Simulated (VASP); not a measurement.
Crystal: Zn.

```xyz
2
Lattice="2.6648 0.0000 0.0000 -1.3324 2.3078 0.0000 0.0000 0.0000 4.9467" Properties=species:S:1:pos:R:3 pbc="T T T"
Zn    0.0000    1.5385    1.2367
Zn    1.3324    0.7693    3.7100
```

- Program: VASP 6.6.1
- Task: relaxation of cell and atoms
- Functional: PBE
- Potentials or basis: VASP PAW PBE potentials, release 64 (Zn)
- Cutoff: 600 eV
- k mesh: 18 × 18 × 8
- Occupations: gaussian, width 0.1 eV
- Spin: no spin polarisation

At the start: pressure -0.1 GPa; volume 15.21 Å³/atom.

Question: Where does the relaxation end?

Answer: Over 22 steps the energy falls by 2.3 meV/atom and the volume is 15.40 Å³/atom (+1.2 %); space group P6_3/mmc (No. 194, to 0.1 Å) before and after.

The path:
| step | energy change (eV) | largest force (eV/Å) | pressure (GPa) | volume (Å³) |
| --- | --- | --- | --- | --- |
| 1 | 0.0000 | 0.0000 | -0.06 | 30.42 |
| 2 | -0.0005 | 0.0000 | 0.02 | 30.39 |
| 3 | -0.0021 | 0.0000 | 0.54 | 30.31 |
| 4 | -0.0011 | 0.0000 | 1.73 | 30.13 |
| 5 | -0.0028 | 0.0000 | 0.86 | 30.25 |
| 6 | -0.0031 | 0.0000 | 0.92 | 30.29 |
| 7 | -0.0037 | 0.0000 | 0.72 | 30.39 |
| 8 | -0.0039 | 0.0000 | 0.50 | 30.60 |
| 9 | -0.0040 | 0.0000 | 0.74 | 30.50 |
| 10 | -0.0040 | 0.0000 | 0.72 | 30.55 |
| 11 | -0.0044 | 0.0000 | 0.34 | 30.65 |
| 12 | -0.0046 | 0.0000 | 0.08 | 30.76 |
| 13 | -0.0046 | 0.0000 | 0.03 | 30.79 |
| 14 | -0.0046 | 0.0000 | -0.05 | 30.82 |
| 15 | -0.0046 | 0.0000 | -0.06 | 30.81 |
| 16 | -0.0046 | 0.0000 | 0.01 | 30.80 |
| 17 | -0.0046 | 0.0000 | -0.04 | 30.80 |
| 18 | -0.0046 | 0.0000 | 0.08 | 30.79 |
| 19 | -0.0046 | 0.0000 | -0.03 | 30.79 |
| 20 | -0.0046 | 0.0000 | -0.03 | 30.79 |
| 21 | -0.0046 | 0.0000 | -0.02 | 30.79 |
| 22 | -0.0046 | 0.0000 | -0.04 | 30.79 |

Final structure:
```
Zn
1.0
     2.63714    0.00000    0.00000
    -1.31857    2.28383    0.00000
     0.00000    0.00000    5.11249
Zn
2
Direct
  0.33333 0.66667 0.25000
  0.66667 0.33333 0.75000
```

Timing: the PBE cell relaxation behind this (2 atoms in its input) took 12 min of wall time on one MPI rank of Intel Xeon Platinum 8275CL (Skylake/Cascade Lake). Launch command: `mpirun -np 1 vasp_std > vasp.out`. The host was shared with other jobs, which can slow a run.
